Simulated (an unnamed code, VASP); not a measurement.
**CuAu in VASP and in the unnamed code**

Contents of INCAR:

```
PREC = Accurate ; ENCUT = 610
EDIFF = 1E-8 ; ISMEAR = -1
SIGMA = 0.05 ; LREAL = False
LASPH = True ; NELM = 120
ALGO = Normal ; ISIF = 2
LWAVE = False ; LCHARG = False
GGA = PS ; LEFG = True
NBANDS = 26 ; GGA_COMPAT = False
```

Contents of KPOINTS:

```
Automatic mesh
0
Gamma
  13 13 10
```

POSCAR

```
CuAu
1.0
    2.8000000000      0.0000000000      0.0000000000
    0.0000000000      2.8000000000      0.0000000000
    0.0000000000      0.0000000000      3.6700000000
Cu Au
1 1
Direct
    0.5000000000      0.5000000000      0.5000000000
    0.0000000000      0.0000000000      0.0000000000
```

Input for the unnamed code:

```yaml
crystal:
  lattice:
    - [2.8, 0.0, 0.0]
    - [0.0, 2.8, 0.0]
    - [0.0, 0.0, 3.67]
  atoms:
    - { symbol: Cu, position: [0.5, 0.5, 0.5] }
    - { symbol: Au, position: [0.0, 0.0, 0.0] }
kpoints:
  mp_grid: { grid: [13, 13, 10] }
  band_path:
    path:
      - [0.0, 0.0, 0.0]
      - [0.0, 0.5, 0.0]
      - [0.5, 0.5, 0.0]
      - [0.0, 0.0, 0.0]
      - [0.0, 0.0, 0.5]
      - [0.0, 0.5, 0.5]
      - [0.5, 0.5, 0.5]
      - [0.0, 0.0, 0.5]
      - [0.0, 0.5, 0.0]
    npoints: 14
scf:
  occupations: { method: fermi_dirac, width: 0.05 }
hamiltonian:
  xc: pbesol
  pseudopotentials: { kind: paw }
output:
  forces: true
  stress: true
  eigenvalues: true
  efg: { contact_densities: true }
  populations: true
  bader: true
  dos: { projected: true, de: 0.2, e_range: [-14, 8] }
  write_density: true
  write_potential: true
  elf: true
  volumetric_format: npy
```

Alike in both runs: task electric field gradients; functional PBEsol; k mesh 13 × 13 × 10; occupations fermi-dirac, width 0.05 eV; no spin polarisation.

```csv
,VASP,unnamed code
version,VASP 6.6.1,unnamed code
potentials or method,"VASP PAW PBE potentials, release 64 (Cu_sv_GW, Au_sv_GW)","PAW with the unnamed code's default frozen-core files, scalar-relativistic"
plane-wave cutoff (eV),610,420
valence electrons in the cell,38,38
```

VASP gave:

- size of Vzz on the site where it differs most (V/Å²): 65.3

Which values does the unnamed code return?

Size of Vzz on the site where it differs most (V/Å²): 52.1.

VASP's potentials were made for PBE, not for PBEsol.

Neither program's run includes spin-orbit coupling.

Cost of the runs:

- unnamed code: 24 s of wall time on 1 thread of an Arm Neoverse V1, started by `dft run input.yaml --threads 1 --pin off --max-ram 3072MiB --backend cpu --events-out ev --progress --plain --runs-dir out`.

Each run was timed once on a host shared with other jobs, which can slow it. A time includes anything else that the run computed. The unnamed code was a development build. These times show the scale of the cost.
